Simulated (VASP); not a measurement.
Crystal: NiO.

```
Ni O
1.0
     0.00000    2.08590    2.08590
     2.08590    0.00000    2.08590
     2.08590    2.08590    0.00000
Ni O
1 1
Cartesian
  0.0000 0.0000 0.0000
  2.0859 2.0859 2.0859
```

Base run:

| Property | Result |
| --- | --- |
| Program | VASP 6.6.1 |
| Functional | PBE |
| Potentials or basis | VASP PAW PBE potentials, release 64 (Ni, O) |
| Cutoff | 600 eV |
| k mesh | 9 × 9 × 9 |
| Occupations | fermi-dirac, width 0.1 eV |
| Spin | collinear spin, ferromagnetic start |
| Starting moments | [1.0, 0.0] μB |
| Hubbard terms | Ni d U = 4.0 eV |

Its results: band gap on the k mesh 1.40 eV (least direct gap 2.15 eV); pressure 5.5 GPa; net moment 2.00 μB per cell; site moments Ni +1.75; O +0.23 μB.

**Question.** The run is repeated on the same cell with these changes: hubbard terms from Ni d U = 4.0 eV to Ni d U = 6.0 eV. What comes out?

**Answer.** Band gap on the k mesh 2.45 eV (least direct gap 3.12 eV); pressure 3.4 GPa; net moment 2.00 μB per cell; site moments Ni +1.82; O +0.18 μB.

Caveats: the cell stands under pressure; an odd mesh through Γ misses points on the zone boundary, where band edges can lie; a cell with one magnetic atom can't hold antiferromagnetic order, which such compounds often take.

Timing: two timed runs behind this (PBE+U single point; inputs of 2 atoms) took 13 s of wall time each, on one MPI rank of Intel Xeon 8481C. Launch command: `mpirun -np 1 vasp_std > vasp.out`. The hosts were shared with other jobs.
